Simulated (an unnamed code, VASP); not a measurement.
## C: VASP beside the unnamed code

Contents of INCAR:

```
PREC = Accurate
ENCUT = 600
EDIFF = 1E-6
ISMEAR = 0
SIGMA = 0.1
LREAL = F
LASPH = T
NELM = 120
ALGO = Normal
ISIF = 2
LWAVE = F
LCHARG = F
NBANDS = 11
GGA_COMPAT = F
```

KPOINTS

```
Automatic mesh
0
Gamma
  8 8 8
```

POSCAR

```
C
1.0
    0.0000000000      1.7835000000      1.7835000000
    1.7835000000      0.0000000000      1.7835000000
    1.7835000000      1.7835000000      0.0000000000
C
2
Direct
    0.0000000000      0.0000000000      0.0000000000
    0.2500000000      0.2500000000      0.2500000000
```

Input for the unnamed code:

```yaml
crystal:
  lattice:
    - [0.0, 1.7835, 1.7835]
    - [1.7835, 0.0, 1.7835]
    - [1.7835, 1.7835, 0.0]
  atoms:
    - { symbol: C, position: [0.0, 0.0, 0.0] }
    - { symbol: C, position: [0.25, 0.25, 0.25] }
basis:
  ecutwfc: 420
kpoints:
  mp_grid: { grid: [8, 8, 8] }
hamiltonian:
  xc: lda
  pseudopotentials: { kind: paw, paw: { folder: soft_1 } }
scf:
  occupations: { method: gaussian, width: 0.1 }
output:
  forces: true
  stress: true
  eigenvalues: true
```

Alike in both runs: task single point; functional LDA; k mesh 8 × 8 × 8; occupations gaussian, width 0.1 eV; no spin polarisation.

|  | VASP | unnamed code |
| --- | --- | --- |
| version | VASP 6.6.1 | unnamed code |
| potentials or method | VASP PAW LDA potentials, release 64 (C), cutoff 600 eV | scalar-relativistic, plane waves, PAW |
| valence electrons in the cell | 8 | 8 |

The unnamed code gave:

| Property | Result |
| --- | --- |
| gap on the k mesh at the Fermi level (eV) | 4.11 |
| least direct gap on the mesh (eV) | 5.54 |
| pressure (GPa) | -13.3 |

**Question.** What did VASP give for the same quantities?

**Answer.** gap on the k mesh at the Fermi level (eV): 4.10; least direct gap on the mesh (eV): 5.54; pressure (GPa): -12.5.

LDA's correlation is that of Perdew and Zunger in VASP and of Perdew and Wang (1992) in the unnamed code.

How long it took:

|  | VASP | unnamed code |
| --- | --- | --- |
| wall time | not given | 0.24 s |
| run on | 1 core | 4 threads |
| processor | Intel Xeon Platinum 8559C (Emerald Rapids) | Intel Xeon Platinum 8375C (Ice Lake) |
| launch command | `mpirun -np 1 vasp_std > vasp.out` | `dft run input.yaml --threads 4 --pin off --max-ram 10240MiB --backend cpu --events-out ev --progress --plain --runs-dir out` |

Each run was timed once on a shared host, so it is rough. A time includes anything else that the run computed. The unnamed code was a development build. These times show the scale of the cost.
